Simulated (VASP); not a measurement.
# SiBN (P-6m2) in VASP: a series of runs

The runs below take SiBN through single point, relaxation of cell and atoms, with PBE.

Everything below comes from runs of VASP 6.6.1. Logs are shortened: lines on timing, memory, paths and dates and some standing lists are left out, and cuts for length are marked.

### Step 1. The cell of the first run

Symmetry: P-6m2, No. 187, hexagonal system. The conventional cell has a = 3.386 Å, b = 3.386 Å, c = 3.157 Å, α = 90.00°, β = 90.00°, γ = 120.00°. Within 2.6 Å of Si (site symmetry -6m2) lie 3 B at 1.96 Å and 6 N at 2.51 Å. Within 2.6 Å of B (site symmetry -6m2) lie 3 Si at 1.96 Å and 6 N at 2.51 Å. N (site symmetry -6m2) has 6 B at 2.51 Å and 6 Si at 2.51 Å and 8 N at 3.16 to 3.39 Å within 3.4 Å.

The cell was generated, and may not be a known phase.

### Step 2. Single point, PBE, collinear spin, ferromagnetic start

INCAR reads:

```
PREC = Accurate
ENCUT = 520
EDIFF = 1E-7
ISMEAR = 0
SIGMA = 0.1
LREAL = False
LASPH = True
NELM = 150
ALGO = Normal
ISIF = 2
LWAVE = False
LCHARG = True
ISPIN = 2
MAGMOM = 0 0 1
LORBIT = 11
GGA = PE
LELF = True
LVHAR = True
NBANDS = 17
```

KPOINTS reads:

```
Automatic mesh
0
Gamma
  6 6 6
```

POSCAR reads:

```
SiBN
1.0
    3.3864367717      0.0000000000      0.0000000000
   -1.6932183858      2.9327402726      0.0000000000
    0.0000000000      0.0000000000      3.1574965657
Si B N
1 1 1
Direct
    0.3333333333      0.6666666667      0.5000000000
    0.0000000000      0.0000000000      0.5000000000
    0.6666666667      0.3333333333      0.0000000000
```

Potentials or basis: VASP PAW PBE potentials, release 64 (Si, B, N).

On the command line:

```
> cat potpaw_PBE.64/Si/POTCAR potpaw_PBE.64/B/POTCAR potpaw_PBE.64/N/POTCAR > POTCAR
> mpirun -np 1 vasp_std > vasp.out
```

OUTCAR:

```text
PREC = Accurate
   ENCUT = 520
   EDIFF = 1E-7
   ISMEAR = 0
   LREAL = False
   LASPH = True
   NELM = 150
   ISIF = 2
   ISPIN = 2
   LORBIT = 11
   GGA = PE

 ion  position               nearest neighbor table
   1  0.333  0.667  0.500-   2 1.96   2 1.96   2 1.96
   2  0.000  0.000  0.500-   1 1.96   1 1.96   1 1.96
   3  0.667  0.333  0.000-

  LATTYP: Found a hexagonal cell.
 ALAT       =     3.3864367717
 C/A-ratio  =     0.9323949563

  Lattice vectors:

 A1 = (   3.3864367717,   0.0000000000,   0.0000000000)
 A2 = (  -1.6932183858,   2.9327402726,   0.0000000000)
 A3 = (   0.0000000000,   0.0000000000,   3.1574965657)

Analysis of symmetry for initial positions (statically):
=====================================================================
 Subroutine PRICEL returns:
 Original cell was already a primitive cell.

 Routine SETGRP: Setting up the symmetry group for a
 hexagonal supercell.

 Subroutine GETGRP returns: Found 12 space group operations
 (whereof 12 operations were pure point group operations)
 out of a pool of 24 trial point group operations.

The static configuration has the point symmetry D_3h.

Analysis of symmetry for dynamics (positions and initial velocities):
=====================================================================
 Subroutine PRICEL returns:
 Original cell was already a primitive cell.

 Routine SETGRP: Setting up the symmetry group for a
 hexagonal supercell.

 Subroutine GETGRP returns: Found 12 space group operations
 (whereof 12 operations were pure point group operations)
 out of a pool of 24 trial point group operations.

The dynamic configuration has the point symmetry D_3h.

Analysis of structural, dynamic, and magnetic symmetry:
=====================================================================
 Subroutine PRICEL returns:
 Original cell was already a primitive cell.

 Routine SETGRP: Setting up the symmetry group for a
 hexagonal supercell.

 Subroutine GETGRP returns: Found 12 space group operations
 (whereof 12 operations were pure point group operations)
 out of a pool of 24 trial point group operations.

The overall configuration has the point symmetry D_3h.

 Subroutine INISYM returns: Found 12 space group operations
 (whereof 12 operations are pure point group operations),
 and found     1 'primitive' translations

----------------------------------------------------------------------------------------

                                     Primitive cell

  volume of cell :      31.3588

  direct lattice vectors                    reciprocal lattice vectors
     3.386436772  0.000000000  0.000000000     0.295295636  0.170489015  0.000000000
    -1.693218386  2.932740273  0.000000000     0.000000000  0.340978030  0.000000000
     0.000000000  0.000000000  3.157496566     0.000000000  0.000000000  0.316706599

  length of vectors
     3.386436772  3.386436772  3.157496566     0.340978030  0.340978030  0.316706599

  position of ions in fractional coordinates (direct lattice)
     0.333333333  0.666666667  0.500000000
     0.000000000  0.000000000  0.500000000
     0.666666667  0.333333333  0.000000000

  ion indices of the primitive-cell ions
   primitive index   ion index
                 1           1
                 2           2
                 3           3

----------------------------------------------------------------------------------------

 KPOINTS: Automatic mesh

Automatic generation of k-mesh.
 Grid dimensions read from file:
 generate k-points for:    6    6    6

 Generating k-lattice:

  Cartesian coordinates                     Fractional coordinates (reciprocal lattice)
     0.049215939  0.028414836  0.000000000     0.166666667  0.000000000  0.000000000
     0.000000000  0.056829672  0.000000000     0.000000000  0.166666667  0.000000000
     0.000000000  0.000000000  0.052784433     0.000000000  0.000000000  0.166666667

  Length of vectors
     0.056829672  0.056829672  0.052784433

  Shift w.r.t. Gamma in fractional coordinates (k-lattice)
     0.000000000  0.000000000  0.000000000

 Subroutine IBZKPT returns following result:
 ===========================================

 Found     28 irreducible k-points:

 Following reciprocal coordinates:
            Coordinates               Weight
  0.000000  0.000000  0.000000      1.000000
  0.166667  0.000000  0.000000      6.000000
  0.333333  0.000000  0.000000      6.000000
  0.500000  0.000000  0.000000      3.000000
  0.166667  0.166667  0.000000      6.000000
  0.333333  0.166667  0.000000     12.000000
[... 16 lines left out ...]
  0.166667  0.000000  0.500000      6.000000
  0.333333  0.000000  0.500000      6.000000
 [... further k-points ...]
   k-points           NKPTS =     28   k-points in BZ     NKDIM =     28   number of bands    NBANDS=     17
   number of dos      NEDOS =    301   number of ions     NIONS =      3
   total plane-waves  NPLWV =  18816
   dimension x,y,z NGX =    28 NGY =   28 NGZ =   24
   dimension x,y,z NGXF=    56 NGYF=   56 NGZF=   48
   ions per type =               1   1   1
   NGX,Y,Z   is equivalent  to a cutoff of  13.75, 13.75, 12.64 a.u.
   NGXF,Y,Z  is equivalent  to a cutoff of  27.49, 27.49, 25.27 a.u.
 SYSTEM =  unknown system
   PREC   = accura    normal or accurate (medium, high low for compatibility)
   ISTART =      0    job   : 0-new  1-cont  2-samecut
   ICHARG =      2    charge: 1-file 2-atom 10-const
   ISPIN  =      2    spin polarized calculation?
   LNONCOLLINEAR =      F non collinear calculations
   LSORBIT =      F    spin-orbit coupling
   LASPH  =      T    aspherical Exc in radial PAW
   ENCUT  =  520.0 eV  38.22 Ry    6.18 a.u.   6.30  6.30  5.87*2*pi/ulx,y,z
   NELM   =    150;   NELMIN=  2; NELMDL= -5     # of ELM steps
   EDIFF  = 0.1E-06   stopping-criterion for ELM
   LREAL  =      F    real-space projection
   EDIFFG = 0.1E-05   stopping-criterion for IOM
   NSW    =      0    number of steps for IOM
   IBRION =     -1    ionic relax: 0-MD 1-quasi-New 2-CG
   NFREE  =      0    steps in history (QN), initial steepest desc. (CG)
   ISIF   =      2    stress and relaxation
   ISYM   =      2    0-nonsym 1-usesym 2-fastsym
   POTIM  = 0.5000    time-step for ionic-motion
   TEBEG  =    0.0;   TEEND  =   0.0 temperature during run
   PSTRESS=    0.0 pullay stress
   NELECT =      12.0000    total number of electrons
   NUPDOWN=      -1.0000    fix difference up-down
   EMIN   =  10.00;   EMAX   =-10.00  energy-range for DOS
   EFERMI =   0.00;   METHOD = LEGACY
   ISMEAR =     0;   SIGMA  =   0.10  broadening in eV -4-tet -1-fermi 0-gaus
   EFERMI_NEDOS =   21; number of points for ismear=-14 and -15
   IALGO  =     38    algorithm
   IMIX   =      4    mixing-type and parameters
     AMIX     =   0.40;   BMIX     =  1.00
     AMIX_MAG =   1.60;   BMIX_MAG =  1.00
  volume/ion in A,a.u.               =      10.45        70.54
  Fermi-wavevector in a.u.,A,eV,Ry     =   1.188544  2.246023 19.220105  1.412638
  Thomas-Fermi vector in A             =   2.324672
   LORBIT       =     11    0 simple, 1 ext, 2 COOP (PROOUT), +10 PAW based schemes
   GGA     = PE    functional components
   LHFCALC =     F    Hartree Fock is set to
   AEXX    =    0.0000 exact exchange contribution
   IVDW    =     0    specifies the selected vdW correction
   LEPSILON=     F    determine dielectric tensor
   LRPA    =     F    only Hartree local field effects (RPA)
 spin polarized calculation
 Gauss-broadening in eV      SIGMA  =   0.10
  energy-cutoff  :      520.00
  volume of cell :       31.36
 maximum number of plane-waves:       872
 NGX is ok and might be reduce to    28

 number of electron      11.9999999 magnetization       0.0176665

 number of electron      11.9999999 magnetization      -0.0001790

 Free energy of the ion-electron system (eV)
  ---------------------------------------------------
  ext. energy  EPLUGINS =         0.00000000
  ---------------------------------------------------
  free energy    TOTEN  =       -15.40892765 eV

  energy without entropy =      -15.39758744  energy(sigma->0) =      -15.40325755

 E-fermi :   6.4268     XC(G=0): -11.2513

 val. band max:        6.4192399187   @ k =   0.3333   0.0000   0.5000
 cond. band min:       6.4476188062   @ k =   0.1667   0.0000   0.3333
 fundamental gap:      0.0283788875
 Fermi energy:         6.4267653835

 spin component 1

 k-point     1 :       0.0000    0.0000    0.0000
  band No.  band energies     occupation
      1      -9.3349      1.00000
      2      -0.6940      1.00000
      3       3.3574      1.00000
      4       4.3971      1.00000
      5       4.3971      1.00000
      6       5.7209      1.00000
[... 9 lines left out ...]
     16      25.1289      0.00000
     17      25.3343      0.00000
[... 441 lines left out ...]
 k-point    24 :       0.3333    0.0000    0.5000
  band No.  band energies     occupation
      1      -6.7825      1.00000
      2      -3.2262      1.00000
      3       1.4438      1.00000
      4       1.5756      1.00000
      5       4.8061      1.00000
      6       4.8795      1.00000
[... 9 lines left out ...]
     16      26.9861      0.00000
     17      27.2276      0.00000

 [... further k-points ...]

 spin component 2

 k-point     1 :       0.0000    0.0000    0.0000
  band No.  band energies     occupation
      1      -9.3350      1.00000
      2      -0.6941      1.00000
      3       3.3572      1.00000
      4       4.3970      1.00000
      5       4.3970      1.00000
      6       5.7209      1.00000
[... 9 lines left out ...]
     16      25.1288      0.00000
     17      25.3343      0.00000
[... 441 lines left out ...]
 k-point    24 :       0.3333    0.0000    0.5000
  band No.  band energies     occupation
      1      -6.7827      1.00000
      2      -3.2263      1.00000
      3       1.4438      1.00000
      4       1.5756      1.00000
      5       4.8060      1.00000
      6       4.8793      1.00000
[... 9 lines left out ...]
     16      26.9861      0.00000
     17      27.2275      0.00000

 [... further k-points ...]
[... 5 lines left out ...]
  --------------------------------------------------------------------------------------
  -------------------------------------------------------------------------------------
  Total       -0.0762085     -0.0762085     -0.0551888     -0.0000000      0.0000000      0.0000000
  in kB       -3.8936276     -3.8936276     -2.8196956     -0.0000000      0.0000000      0.0000000
  external PRESSURE =      -3.5356503 kB  Pullay stress =       0.0000000 kB

 VOLUME and BASIS-vectors are now :
 -----------------------------------------------------------------------------
  energy-cutoff  :      520.00
  volume of cell :       31.36
      direct lattice vectors                 reciprocal lattice vectors
     3.386436772  0.000000000  0.000000000     0.295295636  0.170489015  0.000000000
    -1.693218386  2.932740273  0.000000000     0.000000000  0.340978030  0.000000000
     0.000000000  0.000000000  3.157496566     0.000000000  0.000000000  0.316706599

 POSITION                                       TOTAL-FORCE (eV/Angst)
 -----------------------------------------------------------------------------------
     -0.00000      1.95516      1.57875         0.000000      0.000000      0.000000
      0.00000      0.00000      1.57875         0.000000      0.000000      0.000000
      1.69322      0.97758      0.00000        -0.000000      0.000000      0.000000
 -----------------------------------------------------------------------------------
    total drift:                               -0.000000      0.000000      0.000000

  FREE ENERGIE OF THE ION-ELECTRON SYSTEM (eV)
  ---------------------------------------------------
  free  energy   TOTEN  =       -15.4089276520 eV

  energy  without entropy=      -15.3975874387  energy(sigma->0) =      -15.40325755

 total charge

# of ion       s       p       d       tot
------------------------------------------
    1        0.789   0.827   0.000   1.616
    2        0.784   1.029   0.000   1.814
    3        1.358   2.044   0.000   3.402
--------------------------------------------------
tot          2.932   3.900   0.000   6.832

 magnetization (x)

# of ion       s       p       d       tot
------------------------------------------
    1       -0.000  -0.000   0.000  -0.000
    2       -0.000  -0.000   0.000  -0.000
    3        0.000  -0.000   0.000  -0.000
--------------------------------------------------
tot         -0.000  -0.000   0.000  -0.000
```

It took 73 s on 1 thread of Intel Xeon 8481C, shared host; peak memory 0.17 GiB.

Results:

* Free energy: -15.4089 eV
* Pressure: -0.4 GPa
* Band gap on the k mesh: zero (filled and empty bands overlap)
* Net moment: 0.00 μB per cell
* Valence electrons inside the program's atomic spheres: Si 1.62; B 1.81; N 3.40

(Part 1 of 2 ends here.)

The gap in the log of VASP goes by the Fermi energy; the results here count the filled bands.